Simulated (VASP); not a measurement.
Write the native input for VASP 6.6.1 that does the following.

```yaml
Task: single point
Functional: PBE
Potentials_or_basis: VASP PAW PBE potentials, release 64 (Ba_sv, Te)
Cutoff: 520 eV
k_mesh: 6 × 6 × 4
Occupations: gaussian, width 0.02 eV
Spin: no spin polarisation
Dipole_correction: no
Further_INCAR_settings: ALGO = Normal; EDIFF = 1e-06; NBANDS = 24
```

The structure of BaTe lies in POSCAR:

```
BaTe
1.0
    3.6922868733      3.6922868733      0.0000000000
   -3.6922868733      3.6922868733      0.0000000000
    0.0000000000      0.0000000000      6.9761635332
Ba Te
2 2
Direct
    0.0000000000      0.0000000000      0.0000000000
    0.5000000000      0.5000000000      0.5000000000
    0.5000000000      0.5000000000      0.0000000000
    0.0000000000      0.0000000000      0.5000000000
```

This cell differs from its parent crystal: biaxial strain in the a-b plane: +4.5 %, then relaxed in part.

The input as run:

INCAR

```
SYSTEM = BaTe
  ALGO = Normal
  EDIFF = 1E-6
  ENCUT = 520
  GGA = PE
  ISIF = 2
  ISMEAR = 0
  LASPH = .TRUE.
  LCHARG = .FALSE.
  LREAL = .FALSE.
  LWAVE = .FALSE.
  NBANDS = 24
  NELM = 100
  PREC = Accurate
  SIGMA = 0.02
```

KPOINTS

```
k-points
0
G
  6 6 4
  0 0 0
```

Potentials or basis: VASP PAW PBE potentials, release 64 (Ba_sv, Te).

The run is started by

```bash
$ cat potpaw_PBE.64/Ba_sv/POTCAR potpaw_PBE.64/Te/POTCAR > POTCAR
$ mpirun -np 1 vasp_std > vasp.out
```

It gave:

```yaml
Pressure: -1.4 GPa
Band_gap_on_the_k_mesh: 1.64 eV
```

Caveat: the cell differs from its parent crystal (biaxial strain in the a-b plane: +4.5 %, then relaxed in part); spin-orbit coupling is left out, which moves the levels of the heavy elements.

It took 3.4 min on 1 thread of Intel Xeon 8259CL, on a shared host, peak memory 0.35 GiB.
